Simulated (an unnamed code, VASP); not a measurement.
**Mg3Te2O: VASP beside the unnamed code**

Contents of INCAR:

```
ALGO = Normal
EDIFF = 1E-6
ENCUT = 520
GGA = PE
ISIF = 2
ISMEAR = 0
LASPH = T
LCHARG = F
LREAL = F
LWAVE = F
NBANDS = 21
NELM = 80
PREC = Accurate
SIGMA = 0.1
```

KPOINTS

```
k-points
0
Gamma
  6 6 2
```

POSCAR

```
Mg3Te2O
1.0
    4.9033086000      0.0000000000      0.0000000000
   -2.4516543000      4.2463898100      0.0000000000
    0.0000000000      0.0000000000      7.5782103900
Mg Te O
3 2 1
Direct
    0.0000000000      0.0000000000      0.2159544000
    0.0000000000      0.0000000000      0.7840456000
    0.0000000000      0.0000000000      0.5000000000
    0.3333333300      0.6666666700      0.0000000000
    0.6666666700      0.3333333300      0.0000000000
    0.0000000000      0.0000000000      0.0000000000
```

Input for the unnamed code:

```yaml
crystal:
  lattice:
    - [4.9033086, 0.0, 0.0]
    - [-2.4516543, 4.24638981, 0.0]
    - [0.0, 0.0, 7.57821039]
  atoms:
    - { symbol: Mg, position: [0.0, 0.0, 0.2159544] }
    - { symbol: Mg, position: [0.0, 0.0, 0.7840456] }
    - { symbol: Mg, position: [0.0, 0.0, 0.5] }
    - { symbol: Te, position: [0.33333333, 0.66666667, 0.0] }
    - { symbol: Te, position: [0.66666667, 0.33333333, 0.0] }
    - { symbol: O, position: [0.0, 0.0, 0.0] }
basis:
  ecutwfc: 420
kpoints:
  mp_grid: { grid: [6, 6, 2] }
hamiltonian:
  xc: pbe
scf:
  occupations: { method: gaussian, width: 0.1 }
  lower_state_search: "off"
output:
  forces: true
  stress: true
  eigenvalues: true
```

Alike in both runs: task single point; functional PBE; k mesh 6 × 6 × 2; occupations gaussian, width 0.1 eV; no spin polarisation.

```csv
,VASP,unnamed code
version,VASP 6.6.1,unnamed code
potentials or method,"VASP PAW PBE potentials, release 64 (Mg, Te, O)","scalar-relativistic, plane waves, PAW"
plane-wave cutoff (eV),520,420
valence electrons in the cell,24,68
```

VASP gave:

* gap on the k mesh at the Fermi level (eV): none
* pressure (GPa): 21.6
* traceless stress, the component that is largest in VASP (GPa): 24.57
* rms of the force components (eV/Å): 0.535

Which values does the unnamed code return?

gap on the k mesh at the Fermi level (eV): none; pressure (GPa): 21.4; traceless stress, the component that is largest in VASP (GPa): 23.79; rms of the force components (eV/Å): 0.473.

Atom by atom the forces differ by 0.061 eV/Å (rms over components). A gap of «none» marks a metal or a gap that the smearing closes. VASP's potentials hold 24 valence electrons a cell and the unnamed code's 68, so a difference there can come from the potentials and not from the codes.

The k mesh is coarse, so the values compare programs but aren't converged. Neither program's run includes spin-orbit coupling.

Cost of the runs:

|  | VASP | unnamed code |
| --- | --- | --- |
| wall time | not given | 7.7 s |
| run on | 1 core | 1 thread |
| processor | Intel Xeon 6975P-C (Granite Rapids) | Intel Xeon at 2.5 GHz (Skylake/Cascade Lake) |
| launch command | `mpirun -np 1 vasp_std > vasp.out` | `dft run input.yaml --threads 1 --pin off --max-ram 2560MiB --backend cpu --events-out ev --progress --plain --runs-dir out` |

Each time is that of a single run on a host shared with other jobs, which can slow it. A run may also have computed things that aren't shown. The unnamed code was a development build.
